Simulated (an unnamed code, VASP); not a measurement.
Two plane-wave programs on Sn

File POSCAR:

```
Sn
1.0
   -2.1001278540      1.9001156775      1.9001156775
    1.9001156775     -2.1001278540      1.9001156775
    1.9001156775      1.9001156775     -2.1001278540
Sn
1
Direct
    0.0000000000      0.0000000000      0.0000000000
```

Contents of INCAR.step1:

```
SYSTEM = Sn
ALGO = Normal
EDIFF = 1E-4
ENCUT = 520
GGA = PE
ISMEAR = 0
LASPH = .TRUE.
LCHARG = .FALSE.
LREAL = .FALSE.
LWAVE = .TRUE.
NBANDS = 13
NELM = 80
PREC = Accurate
SIGMA = 0.15
```

INCAR.step2

```
SYSTEM = Sn
ALGO = Normal
EDIFF = 1E-6
ENCUT = 520
ISIF = 2
ISMEAR = 0
ISTART = 1
LASPH = .TRUE.
LCHARG = .FALSE.
LMIXTAU = .TRUE.
LREAL = .FALSE.
LWAVE = .FALSE.
METAGGA = R2SCAN
NBANDS = 13
NELM = 80
PREC = Accurate
SIGMA = 0.15
```

KPOINTS

```
k-points
0
G
  20 20 20
  0 0 0
```

Input for the unnamed code:

```yaml
crystal:
  lattice:
    - [-2.100127854, 1.9001156775, 1.9001156775]
    - [1.9001156775, -2.100127854, 1.9001156775]
    - [1.9001156775, 1.9001156775, -2.100127854]
  atoms:
    - { symbol: Sn, position: [0.0, 0.0, 0.0] }
basis:
  ecutwfc: 500
kpoints:
  mp_grid: { grid: [20, 20, 20] }
hamiltonian:
  xc: r2scan
scf:
  occupations: { method: gaussian, width: 0.15 }
output:
  forces: true
  stress: true
  eigenvalues: true
```

Alike in both runs: task single point; functional r2SCAN; k mesh 20 × 20 × 20; occupations gaussian, width 0.15 eV; no spin polarisation.

|  | VASP | unnamed code |
| --- | --- | --- |
| version | VASP 6.6.1 | unnamed code |
| potentials or method | VASP PAW PBE potentials, release 64 (Sn_d) | scalar-relativistic, plane waves, PAW |
| plane-wave cutoff (eV) | 520 | 500 |
| valence electrons in the cell | 14 | 14 |

|  | VASP | unnamed code | unnamed code less VASP |
| --- | --- | --- | --- |
| gap on the k mesh at the Fermi level (eV) | none | none | - |
| pressure (GPa) | 1.3 | 1.3 | +0.01 |
| traceless stress, the component that is largest in VASP (GPa) | 3.24 | 3.24 | -0.008 |

VASP's potentials were made for PBE, not for r2SCAN. A gap of «none» marks a metal or a gap that the smearing closes. With one functional, cell and mesh, what is left measures potentials, basis and numerics.

Run times:

- unnamed code: 44 s of wall time on 1 thread of an AMD EPYC (Zen 3), started by `dft run input.yaml --threads 1 --pin off --max-ram 2560MiB --backend cpu --events-out ev --progress --plain --runs-dir out`.

Each run was timed once on a shared host, so it is rough. A time includes anything else that the run computed. The unnamed code was a development build.
